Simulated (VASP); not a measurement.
## InAs: single point with PBE+D3(BJ)

InAs, a slab with vacuum:

```
In As
1.0
     4.33535    0.00000    0.00000
    -2.16768    3.75453    0.00000
     0.00000    0.00000   18.83907
In As
2 2
Direct
  0.33333 0.66667 0.27440
  0.33333 0.66667 0.50847
  0.66667 0.33333 0.23887
  0.66667 0.33333 0.47293
```

This cell differs from its parent crystal: layers slid over each other.

```yaml
Program: VASP 6.6.1
Task: single point
Functional: PBE
Dispersion: D3(BJ)
Potentials_or_basis: VASP PAW PBE potentials, release 64 (In_d, As)
Cutoff: 400 eV
k_mesh: 6 × 6 × 1
Occupations: gaussian, width 0.05 eV
Spin: no spin polarisation
```

```json
{"Largest force": "0.075 eV/Å", "Band gap on the k mesh": "0.08 eV (least direct gap 0.20 eV)", "Dispersion energy per atom": "-0.183 eV"}
```

Forces on the atoms (eV/Å):
```
In   0.000  0.000  0.061
In   0.000  0.000  0.072
As   0.000  0.000 -0.059
As   0.000  0.000 -0.075
```

Levels at points of the mesh, in eV from the valence-band top:
```
           k point  band 14  band 15  band 16  band 17  band 18  band 19  band 20  band 21  band 22  band 23
(0.00, 0.00, 0.00)    -2.29    -0.82    -0.82    -0.12    -0.12     0.08     0.73     2.42     3.96     4.16
(0.50, 0.00, 0.00)    -5.13    -2.06    -1.46    -1.36    -0.43     0.74     1.43     2.15     2.69     5.00
```

Wall time 80 s on 1 thread of Intel Xeon 8481C, on a shared host, peak memory 0.31 GiB.

Caveat: the cell differs from its parent crystal (layers slid over each other); semilocal functionals underestimate gaps, and a narrow one can read as zero; spin-orbit coupling is left out, which moves the levels of the heavy elements.
